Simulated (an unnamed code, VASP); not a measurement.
**One calculation of Ba2TeSe, two programs**

POSCAR

```
Ba2TeSe
1.0
    2.4440870382      1.4110943094      8.0102345899
   -2.4440870382      1.4110943094      8.0102345899
    0.0000000000     -2.8221886188      8.0102345899
Se Te Ba
1 1 2
Direct
    1.0000000000      0.0000000000      0.0000000000
    0.5000000000      0.5000000000      0.5000000000
    0.2548744217      0.2548744217      0.2548744217
    0.7451255783      0.7451255783      0.7451255783
```

INCAR.step1

```
  ALGO = Normal
  EDIFF = 1E-4
  ENCUT = 520
  GGA = PE
  ISMEAR = 0
  LASPH = T
  LCHARG = F
  LREAL = F
  LWAVE = T
  NBANDS = 24
  NELM = 60
  PREC = Accurate
  SIGMA = 0.01
```

Contents of INCAR.step2:

```
  ALGO = Normal
  EDIFF = 1E-6
  ENCUT = 520
  ISIF = 2
  ISMEAR = 0
  ISTART = 1
  LASPH = T
  LCHARG = F
  LMIXTAU = T
  LREAL = F
  LWAVE = F
  METAGGA = R2SCAN
  NBANDS = 24
  NELM = 60
  PREC = Accurate
  SIGMA = 0.01
```

Contents of KPOINTS:

```
k-points
0
Gamma
  6 6 6
```

Input for the unnamed code:

```yaml
crystal:
  lattice:
    - [2.4440870382, 1.4110943094, 8.0102345899]
    - [-2.4440870382, 1.4110943094, 8.0102345899]
    - [0.0, -2.8221886188, 8.0102345899]
  atoms:
    - { symbol: Se, position: [1.0, 0.0, 0.0] }
    - { symbol: Te, position: [0.5, 0.5, 0.5] }
    - { symbol: Ba, position: [0.2548744217, 0.2548744217, 0.2548744217] }
    - { symbol: Ba, position: [0.7451255783, 0.7451255783, 0.7451255783] }
kpoints:
  mp_grid: { grid: [6, 6, 6] }
hamiltonian:
  xc: r2scan
scf:
  occupations: { method: fixed }
  n_extra_bands: 5
output:
  forces: true
  stress: true
  eigenvalues: true
```

Alike in both runs: task single point; functional r2SCAN; k mesh 6 × 6 × 6; no spin polarisation.

```csv
,VASP,unnamed code
version,VASP 6.6.1,unnamed code
potentials or method,"VASP PAW PBE potentials, release 64 (Se, Te, Ba_sv)","plane waves, PAW"
plane-wave cutoff (eV),520,500
occupations,"gaussian, width 0.01 eV",fixed
valence electrons in the cell,32,52
```

|  | VASP | unnamed code | unnamed code less VASP |
| --- | --- | --- | --- |
| gap on the k mesh at the Fermi level (eV) | 2.03 | 2.10 | +0.067 |
| pressure (GPa) | -0.6 | -1.0 | -0.34 |
| rms of the force components (eV/Å) | 0.006 | 0.006 | +0.0005 |

VASP's potentials were made for PBE, not for r2SCAN. Atom by atom the forces differ by 0.000 eV/Å (rms over components). VASP's potentials hold 32 valence electrons a cell and the unnamed code's 52, so a difference there can come from the potentials and not from the codes.

Spin-orbit coupling is off throughout.

Cost of the runs:

- unnamed code: 12 s of wall time on 2 threads of an Arm Neoverse V1, started by `dft run input.yaml --threads 2 --pin off --max-ram 2764MiB --backend cpu --events-out ev --progress --plain --runs-dir out`.

Each run was timed once on a shared host, so it is rough. A time includes anything else that the run computed. The unnamed code was a development build. These times show the scale of the cost.
